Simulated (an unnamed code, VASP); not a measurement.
# Ta2N: VASP beside the unnamed code

The input POSCAR:

```
Ta2N
1.0
    5.0421221510      0.0000000000      0.0000000000
    0.0000000000      5.0421221510      0.0000000000
    0.0000000000      0.0000000000      3.2476359262
Ta N
4 2
Direct
    0.3060000000      0.3060000000      0.0000000000
    0.1940000000      0.8060000000      0.5000000000
    0.6940000000      0.6940000000      0.0000000000
    0.8060000000      0.1940000000      0.5000000000
    0.0000000000      0.0000000000      0.0000000000
    0.5000000000      0.5000000000      0.5000000000
```

The input INCAR.step1:

```
  PREC = Accurate
  ENCUT = 770
  ISMEAR = 0
  SIGMA = 0.1
  LREAL = F
  LASPH = T
  NELM = 120
  NBANDS = 40
  GGA = PE
  ALGO = Normal
  EDIFF = 1E-5
  LWAVE = T
  LCHARG = F
  GGA_COMPAT = F
```

Contents of INCAR.step2:

```
  PREC = Accurate
  ENCUT = 770
  EDIFF = 1E-6
  ISMEAR = 0
  SIGMA = 0.1
  LREAL = F
  LASPH = T
  NELM = 120
  ALGO = Normal
  ISIF = 2
  LWAVE = F
  LCHARG = T
  METAGGA = R2SCAN
  LMIXTAU = T
  LELF = T
  LVHAR = T
  NBANDS = 40
  ISTART = 1
  GGA_COMPAT = F
```

File KPOINTS:

```
regular mesh
0
Gamma
  4 4 6
```

Input for the unnamed code:

```yaml
crystal:
  lattice:
    - [5.042122151, 0.0, 0.0]
    - [0.0, 5.042122151, 0.0]
    - [0.0, 0.0, 3.2476359262]
  atoms:
    - { symbol: Ta, position: [0.306, 0.306, 0.0] }
    - { symbol: Ta, position: [0.194, 0.806, 0.5] }
    - { symbol: Ta, position: [0.694, 0.694, 0.0] }
    - { symbol: Ta, position: [0.806, 0.194, 0.5] }
    - { symbol: "N", position: [0.0, 0.0, 0.0] }
    - { symbol: "N", position: [0.5, 0.5, 0.5] }
basis:
  ecutwfc: 500
kpoints:
  mp_grid: { grid: [4, 4, 6] }
hamiltonian:
  xc: r2scan
scf:
  occupations: { method: gaussian, width: 0.1 }
  lower_state_search: "off"
output:
  forces: true
  stress: true
  eigenvalues: true
```

Alike in both runs: task single point; functional r2SCAN; k mesh 4 × 4 × 6; occupations gaussian, width 0.1 eV; no spin polarisation.

|  | VASP | unnamed code |
| --- | --- | --- |
| version | VASP 6.6.1 | unnamed code |
| potentials or method | VASP PAW PBE potentials, release 64 (Ta_sv_GW, N) | scalar-relativistic, plane waves, PAW |
| plane-wave cutoff (eV) | 770 | 500 |
| valence electrons in the cell | 62 | 62 |

VASP gave:

| Quantity | Value |
| --- | --- |
| gap on the k mesh at the Fermi level (eV) | none |
| pressure (GPa) | -2.5 |
| traceless stress, the component that is largest in VASP (GPa) | -6.93 |
| rms of the force components (eV/Å) | 1.173 |

Question: What did the unnamed code give for the same quantities?

Answer: gap on the k mesh at the Fermi level (eV): none; pressure (GPa): -2.4; traceless stress, the component that is largest in VASP (GPa): -7.01; rms of the force components (eV/Å): 1.171.

VASP's potentials were made for PBE, not for r2SCAN. Atom by atom the forces differ by 0.002 eV/Å (rms over components). A gap of «none» marks a metal or a gap that the smearing closes. The functional is the same, so the differences come from potentials, cutoffs and numerics.

Spin-orbit coupling is off throughout.

How long it took:

|  | VASP | unnamed code |
| --- | --- | --- |
| wall time | not given | 5.3 s |
| run on | 1 core | 1 thread |
| processor | Intel Xeon 6975P-C (Granite Rapids) | Intel Xeon 6975P-C (Granite Rapids) |
| launch command | `mpirun -np 1 vasp_std > vasp.out` | `dft run input.yaml --threads 1 --pin off --max-ram 2560MiB --backend cpu --events-out ev --progress --plain --runs-dir out` |

Each time is that of a single run on a host shared with other jobs, which can slow it. A time includes anything else that the run computed. The unnamed code was a development build.
